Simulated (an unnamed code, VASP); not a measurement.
## Ga3Se: VASP beside the unnamed code

The input INCAR:

```
SYSTEM = Ga3Se
ALGO = Normal ; EDIFF = 1E-7
ENCUT = 520 ; GGA = PE
ISIF = 2 ; ISMEAR = 0
IVDW = 12 ; LASPH = .TRUE.
LCHARG = .FALSE. ; LREAL = .FALSE.
LWAVE = .FALSE. ; NBANDS = 30
NELM = 80 ; PREC = Accurate
SIGMA = 0.15
```

Contents of KPOINTS:

```
k-points
0
G
  12 12 12
  0 0 0
```

The input POSCAR:

```
Ga3Se
1.0
    4.3236103161      0.0000000000      0.0000000000
    0.0000000000      4.6478810898      0.0000000000
    0.0000000000      0.0000000000      4.3236103161
Ga Se
3 1
Direct
    0.0000000000      0.5000000000      0.5000000000
    0.5000000000      0.0000000000      0.5000000000
    0.5000000000      0.5000000000      0.0000000000
    0.0000000000      0.0000000000      0.0000000000
```

Input for the unnamed code:

```yaml
crystal:
  lattice:
    - [4.3236103161, 0.0, 0.0]
    - [0.0, 4.6478810898, 0.0]
    - [0.0, 0.0, 4.3236103161]
  atoms:
    - { symbol: Ga, position: [0.0, 0.5, 0.5] }
    - { symbol: Ga, position: [0.5, 0.0, 0.5] }
    - { symbol: Ga, position: [0.5, 0.5, 0.0] }
    - { symbol: Se, position: [0.0, 0.0, 0.0] }
basis:
  ecutwfc: 420
kpoints:
  mp_grid: { grid: [12, 12, 12] }
hamiltonian:
  xc: pbe
  dispersion: d3bj
scf:
  occupations: { method: gaussian, width: 0.15 }
output:
  forces: true
  stress: true
  eigenvalues: true
  write_density: true
  write_potential: true
  elf: true
  volumetric_format: npy
```

Change from the starting cell: strain +0.0750 x Voigt [0, 1, 0, 0, 0, 0], atoms carried along.

Alike in both runs: task single point; functional PBE; dispersion D3(BJ); k mesh 12 × 12 × 12; occupations gaussian, width 0.15 eV; no spin polarisation.

```csv
,VASP,unnamed code
version,VASP 6.6.1,unnamed code
potentials or method,"VASP PAW PBE potentials, release 64 (Ga_d, Se)","scalar-relativistic, plane waves, PAW"
plane-wave cutoff (eV),520,420
valence electrons in the cell,45,55
```

The unnamed code gave:

```
gap on the k mesh at the Fermi level (eV)                     : none
pressure (GPa)                                                : -2.8
traceless stress, the component that is largest in VASP (GPa) : -0.38
```

Problem. Estimate VASP's values.

Solution. gap on the k mesh at the Fermi level (eV): none; pressure (GPa): -2.7; traceless stress, the component that is largest in VASP (GPa): -0.39.

A gap of «none» marks a metal or a gap that the smearing closes. VASP's potentials hold 45 valence electrons a cell and the unnamed code's 55, so a difference there can come from the potentials and not from the codes.

Time and hardware:

|  | VASP | unnamed code |
| --- | --- | --- |
| wall time | not given | 41 s |
| run on | 1 core | 1 thread |
| processor | Intel Xeon Platinum 8259CL (Skylake/Cascade Lake) | Arm Neoverse V2 |
| launch command | `mpirun -np 1 vasp_std > vasp.out` | `dft run input.yaml --threads 1 --pin off --max-ram 2560MiB --backend cpu --events-out ev --progress --plain --runs-dir out` |

Each time is that of a single run on a shared host, so it is rough. A run may also have computed things that aren't shown. The unnamed code was a development build.
